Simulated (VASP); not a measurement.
# Lu (Pm-3m) in VASP: notebook

Lu is run at these levels: LDA, PBE; tasks: single point, relaxation of cell and atoms.

Everything below comes from runs of VASP 6.6.1. Logs are shortened: lines on timing, memory, paths and dates and some standing lists are left out, and cuts for length are marked.

### Step 1. The cell of the first run

It takes space group Pm-3m (No. 221, cubic). Conventional cell: a = 2.247 Å, b = 2.247 Å, c = 2.247 Å, α = 90.00°, β = 90.00°, γ = 90.00°. Lu (site symmetry m-3m) has 6 Lu at 2.25 Å within 3.0 Å.

This isn't the form of Lu at room conditions, which is hcp.

### Step 2. Single point, LDA (11.34 Å³/atom)

The input, INCAR:

```
SYSTEM = Lu
  ALGO = Normal
  EDIFF = 1E-6
  ENCUT = 600
  GGA = CA
  GGA_COMPAT = .False.
  ISIF = 2
  ISMEAR = -1
  LASPH = .True.
  LCHARG = .True.
  LELF = .True.
  LREAL = .False.
  LVHAR = .True.
  LWAVE = .False.
  NBANDS = 18
  NELM = 120
  PREC = Accurate
  SIGMA = 0.08
```

The input, KPOINTS:

```
k-points
0
Gamma
  14 14 14
  0 0 0
```

The input, POSCAR:

```
Lu
1.0
    2.2466616556      0.0000000000      0.0000000000
    0.0000000000      2.2466616556      0.0000000000
    0.0000000000      0.0000000000      2.2466616556
Lu
1
Direct
    0.0000000000      0.0000000000      0.0000000000
```

Potentials or basis: VASP PAW PBE potentials, release 64 (Lu).

Run with:

```bash
> cat potpaw_PBE.64/Lu/POTCAR > POTCAR
> mpirun -np 1 vasp_std > vasp.out
```

OUTCAR:

```text
SYSTEM = Lu
   EDIFF = 1E-6
   ENCUT = 600
   GGA = CA
   ISIF = 2
   ISMEAR = -1
   LASPH = .True.
   LREAL = .False.
   NELM = 120
   PREC = Accurate

 ion  position               nearest neighbor table
   1  0.000  0.000  0.000-

  LATTYP: Found a simple cubic cell.
 ALAT       =     2.2466616556

  Lattice vectors:

 A1 = (   2.2466616556,   0.0000000000,   0.0000000000)
 A2 = (   0.0000000000,   2.2466616556,   0.0000000000)
 A3 = (   0.0000000000,   0.0000000000,   2.2466616556)

Analysis of symmetry for initial positions (statically):
=====================================================================
 Subroutine PRICEL returns:
 Original cell was already a primitive cell.

 Routine SETGRP: Setting up the symmetry group for a
 simple cubic supercell.

 Subroutine GETGRP returns: Found 48 space group operations
 (whereof 48 operations were pure point group operations)
 out of a pool of 48 trial point group operations.

The static configuration has the point symmetry O_h .

Analysis of symmetry for dynamics (positions and initial velocities):
=====================================================================
 Subroutine PRICEL returns:
 Original cell was already a primitive cell.

 Routine SETGRP: Setting up the symmetry group for a
 simple cubic supercell.

 Subroutine GETGRP returns: Found 48 space group operations
 (whereof 48 operations were pure point group operations)
 out of a pool of 48 trial point group operations.

The dynamic configuration has the point symmetry O_h .

 Subroutine INISYM returns: Found 48 space group operations
 (whereof 48 operations are pure point group operations),
 and found     1 'primitive' translations

----------------------------------------------------------------------------------------

                                     Primitive cell

  volume of cell :      11.3400

  direct lattice vectors                    reciprocal lattice vectors
     2.246661656  0.000000000  0.000000000     0.445104850  0.000000000  0.000000000
     0.000000000  2.246661656  0.000000000     0.000000000  0.445104850  0.000000000
     0.000000000  0.000000000  2.246661656     0.000000000  0.000000000  0.445104850

  length of vectors
     2.246661656  2.246661656  2.246661656     0.445104850  0.445104850  0.445104850

  position of ions in fractional coordinates (direct lattice)
[... 71 lines left out ...]
   ISPIN  =      1    spin polarized calculation?
   LNONCOLLINEAR =      F non collinear calculations
   LSORBIT =      F    spin-orbit coupling
   LASPH  =      T    aspherical Exc in radial PAW
   ENCUT  =  600.0 eV  44.10 Ry    6.64 a.u.   4.49  4.49  4.49*2*pi/ulx,y,z
   NELM   =    120;   NELMIN=  2; NELMDL= -5     # of ELM steps
   EDIFF  = 0.1E-05   stopping-criterion for ELM
   LREAL  =      F    real-space projection
   EDIFFG = 0.1E-04   stopping-criterion for IOM
   NSW    =      0    number of steps for IOM
   IBRION =     -1    ionic relax: 0-MD 1-quasi-New 2-CG
   NFREE  =      0    steps in history (QN), initial steepest desc. (CG)
   ISIF   =      2    stress and relaxation
   ISYM   =      2    0-nonsym 1-usesym 2-fastsym
   POTIM  = 0.5000    time-step for ionic-motion
   TEBEG  =    0.0;   TEEND  =   0.0 temperature during run
   PSTRESS=    0.0 pullay stress
   NELECT =      25.0000    total number of electrons
   NUPDOWN=      -1.0000    fix difference up-down
   EMIN   =  10.00;   EMAX   =-10.00  energy-range for DOS
   EFERMI =   0.00;   METHOD = LEGACY
   ISMEAR =    -1;   SIGMA  =   0.08  broadening in eV -4-tet -1-fermi 0-gaus
   EFERMI_NEDOS =   21; number of points for ismear=-14 and -15
   IALGO  =     38    algorithm
   IMIX   =      4    mixing-type and parameters
     AMIX     =   0.40;   BMIX     =  1.00
     AMIX_MAG =   1.60;   BMIX_MAG =  1.00
  volume/ion in A,a.u.               =      11.34        76.53
  Fermi-wavevector in a.u.,A,eV,Ry     =   2.130675  4.026391 61.767388  4.539775
  Thomas-Fermi vector in A             =   3.112522
   LORBIT       =      0    0 simple, 1 ext, 2 COOP (PROOUT), +10 PAW based schemes
   GGA     = CA    functional components
   LHFCALC =     F    Hartree Fock is set to
   AEXX    =    0.0000 exact exchange contribution
   IVDW    =     0    specifies the selected vdW correction
   LEPSILON=     F    determine dielectric tensor
   LRPA    =     F    only Hartree local field effects (RPA)
 non-spin polarized calculation
  energy-cutoff  :      600.00
  volume of cell :       11.34
 maximum number of plane-waves:       389
 NGX is ok and might be reduce to    18

 number of electron      24.9999993 magnetization

 Free energy of the ion-electron system (eV)
  ---------------------------------------------------
  ext. energy  EPLUGINS =         0.00000000
  ---------------------------------------------------
  free energy    TOTEN  =         0.80382222 eV

  energy without entropy =        0.82413208  energy(sigma->0) =        0.81397715

 E-fermi :   6.7075     XC(G=0): -16.7907

 val. band max:        6.6827965791   @ k =   0.5000   0.1429   0.0000
 cond. band min:       6.7218004190   @ k =   0.2857   0.2857   0.0714
 fundamental gap:      0.0390038400
 Fermi energy:         6.7075245363

 k-point     1 :       0.0000    0.0000    0.0000
  band No.  band energies     occupation
      1     -51.2497      2.00000
      2     -17.7381      2.00000
      3     -17.7381      2.00000
      4     -17.7381      2.00000
      5       0.4369      2.00000
      6       0.8655      2.00000
[... 481 lines left out ...]
      5       0.3225      2.00000
      6       0.4609      2.00000
[... 10 lines left out ...]
     17      18.8396      0.00000
     18      26.3377      0.00000

 [... further k-points ...]

------------------------ aborting loop because EDIFF is reached ----------------------------------------

  FORCE on cell =-STRESS in cart. coord.  units (eV):
  Direction    XX          YY          ZZ          XY          YZ          ZX
  --------------------------------------------------------------------------------------
  -------------------------------------------------------------------------------------
  Total       16.6735815     16.6735815     16.6735815      0.0000000      0.0000000      0.0000000
  in kB     2355.7351319   2355.7351319   2355.7351319      0.0000000      0.0000000      0.0000000
  external PRESSURE =    2355.7351319 kB  Pullay stress =       0.0000000 kB

 VOLUME and BASIS-vectors are now :
 -----------------------------------------------------------------------------
  energy-cutoff  :      600.00
  volume of cell :       11.34
      direct lattice vectors                 reciprocal lattice vectors
     2.246661656  0.000000000  0.000000000     0.445104850  0.000000000  0.000000000
     0.000000000  2.246661656  0.000000000     0.000000000  0.445104850  0.000000000
     0.000000000  0.000000000  2.246661656     0.000000000  0.000000000  0.445104850

 POSITION                                       TOTAL-FORCE (eV/Angst)
 -----------------------------------------------------------------------------------
      0.00000      0.00000      0.00000         0.000000      0.000000      0.000000
 -----------------------------------------------------------------------------------
    total drift:                               -0.000000      0.000000      0.000000

  FREE ENERGIE OF THE ION-ELECTRON SYSTEM (eV)
  ---------------------------------------------------
  free  energy   TOTEN  =         0.8038222159 eV

  energy  without entropy=        0.8241320827  energy(sigma->0) =        0.81397715
```

OSZICAR:

```text
N       E                     dE             d eps       ncg     rms          rms(c)
DAV:   1     0.780294364831E+02    0.78029E+02   -0.10593E+04  5328   0.511E+03
DAV:   2     0.507527875745E+01   -0.72954E+02   -0.70191E+02  4356   0.381E+02
DAV:   3     0.331132518455E+00   -0.47441E+01   -0.46806E+01  4476   0.769E+01
DAV:   4     0.206799098895E+00   -0.12433E+00   -0.12385E+00  4988   0.108E+01
DAV:   5     0.202956908412E+00   -0.38422E-02   -0.38411E-02  4958   0.178E+00    0.210E+01
DAV:   6     0.860328129933E+00    0.65737E+00   -0.35541E+00  6460   0.774E+01    0.109E+01
DAV:   7     0.862136813648E+00    0.18087E-02   -0.34989E-01  6458   0.168E+01    0.526E+00
DAV:   8     0.809572936547E+00   -0.52564E-01   -0.12340E-01  6254   0.348E+00    0.120E+00
DAV:   9     0.801976910366E+00   -0.75960E-02   -0.35809E-02  4750   0.396E+00    0.516E-01
DAV:  10     0.803790361599E+00    0.18135E-02   -0.88676E-03  5686   0.323E+00    0.582E-02
DAV:  11     0.803819348959E+00    0.28987E-04   -0.40796E-04  6388   0.374E-01    0.278E-02
DAV:  12     0.803822579427E+00    0.32305E-05   -0.46011E-05  7474   0.167E-01    0.306E-03
DAV:  13     0.803822215893E+00   -0.36353E-06   -0.46083E-06  4894   0.211E-02
   1 F= 0.80382222E+00 E0= 0.81397715E+00  d E =-.203099E-01
```

It took 47 s on 1 thread of Intel Xeon 8481C, shared host; peak memory 0.15 GiB.

What came out:

| Item | Value |
| --- | --- |
| Free energy | 0.8038 eV |
| Pressure | 235.6 GPa |
| Band gap on the k mesh | zero (an odd number of electrons rules out a gap without spin polarisation) |

Levels at points of the mesh, in eV from the Fermi level:
| k point | band 10 | band 11 | band 12 | band 13 | band 14 | band 15 |
| --- | --- | --- | --- | --- | --- | --- |
| (0.00, 0.00, 0.00) | -5.43 | -5.43 | -5.28 | -3.91 | -3.91 | 15.76 |
| (0.50, 0.00, 0.00) | -5.10 | -5.10 | -1.58 | -1.18 | 4.74 | 5.54 |
| (0.50, 0.50, 0.00) | -5.46 | -5.17 | -5.05 | 1.45 | 7.84 | 7.84 |
| (0.50, 0.50, 0.50) | -5.27 | -5.27 | -4.77 | -4.77 | -4.77 | 7.44 |

Caveat: the cell stands under pressure; the PAW data sets were made with another functional, which shifts forces and pressure a little; spin-orbit coupling is left out, which moves the levels of the heavy elements.

(Continued in part 2 of 2.)

The gap in the log of VASP goes by the Fermi energy; the results here count the filled bands.